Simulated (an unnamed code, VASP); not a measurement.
**NbC2: VASP beside the unnamed code**

```xyz
6
Lattice="4.0145 0.0000 0.0000 0.0000 4.0145 0.0000 0.0000 0.0000 5.5776" Properties=species:S:1:pos:R:3 pbc="T T T"
Nb    2.0073    2.0073    1.2684
Nb    2.0073    2.0073    4.3092
C     0.7357    0.7357    0.0000
C     3.2789    3.2789    0.0000
C     3.2789    0.7357    0.0000
C     0.7357    3.2789    0.0000
```

Alike in both runs: functional PBE; k mesh 4 × 4 × 3; occupations gaussian, width 0.2 eV; no spin polarisation.

The unnamed code relaxed the structure, and its values are those at the end. VASP's run is a single point on that final structure, the one shown.

|  | VASP | unnamed code |
| --- | --- | --- |
| version | VASP 6.6.1 | unnamed code |
| potentials or method | VASP PAW PBE potentials, release 64 (Nb_sv, C_h) | scalar-relativistic, plane waves, PAW |
| plane-wave cutoff (eV) | 1300 | 420 |
| valence electrons in the cell | 42 | 42 |

```csv
,VASP,unnamed code,unnamed code less VASP
gap on the k mesh at the Fermi level (eV),none,none,-
pressure (GPa),-0.3,-0.1,+0.17
rms of the force components (eV/Å),0.014,0.001,-0.0127
```

A gap of «none» marks a metal or a gap that the smearing closes.

The k mesh is coarse, so the values compare programs but aren't converged.

How long it took:

- unnamed code: 11 s of wall time on 1 thread of an Intel Xeon 6975P-C (Granite Rapids), started by `dft run input.yaml --threads 1 --pin off --max-ram 2560MiB --backend cpu --events-out ev --progress --plain --runs-dir out`.

Each time is that of a single run on a host shared with other jobs, which can slow it. The unnamed code's time covers its whole relaxation, of 8 steps. The unnamed code was a development build.
